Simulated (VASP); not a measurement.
Here is a VASP 6.6.1 calculation.

The input INCAR:

```
PREC = Accurate ; ENCUT = 500
EDIFF = 1E-7 ; ISMEAR = 0
SIGMA = 0.2 ; LREAL = False
LASPH = True ; NELM = 120
ALGO = Normal ; ISIF = 3
LWAVE = False ; LCHARG = False
GGA = PE ; IBRION = 2
NSW = 36 ; EDIFFG = -0.08
GGA_COMPAT = False ; NELMIN = 4
```

File KPOINTS:

```
regular mesh
0
Gamma
  4 4 4
```

File POSCAR:

```
B2As3
1.0
    2.3083091700      1.3327029200      4.9712184600
   -2.3083091700      1.3327029200      4.9712184600
    0.0000000000     -2.6654058400      4.9712184600
B As
2 3
Direct
    0.8977986600      0.8977986600      0.8977986600
    0.1022013400      0.1022013400      0.1022013400
    0.0000000000      0.0000000000      0.0000000000
    0.6842680000      0.6842680000      0.6842680000
    0.3157320000      0.3157320000      0.3157320000
```

Potentials or basis: VASP PAW PBE potentials, release 64 (B, As).

The run is started by

```sh
$ cat potpaw_PBE.64/B/POTCAR potpaw_PBE.64/As/POTCAR > POTCAR
$ mpirun -np 1 vasp_std > vasp.out
```

(1) Estimate the relaxed volume.

(2) Estimate the band gap on the k mesh.

(3) What does it give for the space group after relaxing (to 0.1 Å)?

(4) Predict the relaxed cell.

Results:

(1) 19.87 Å³/atom.

(2) zero (an odd number of electrons rules out a gap without spin polarisation).

(3) R-3m (No. 166).

(4) a = 5.093 Å, b = 5.093 Å, c = 5.093 Å, α = 62.85°, β = 62.85°, γ = 62.85°.

Caveat: the k points lie up to 0.36 Å⁻¹ apart in the final cell, too coarse for converged energies and pressures of a metal; an odd number of electrons without spin polarisation forces a metal; a magnetic or distorted state may lie lower.

Cost: the PBE cell relaxation behind this (5 atoms in its input) needed 8.4 min (wall time) on one MPI rank of Intel Xeon 8481C. The host was shared, so the time is rough.
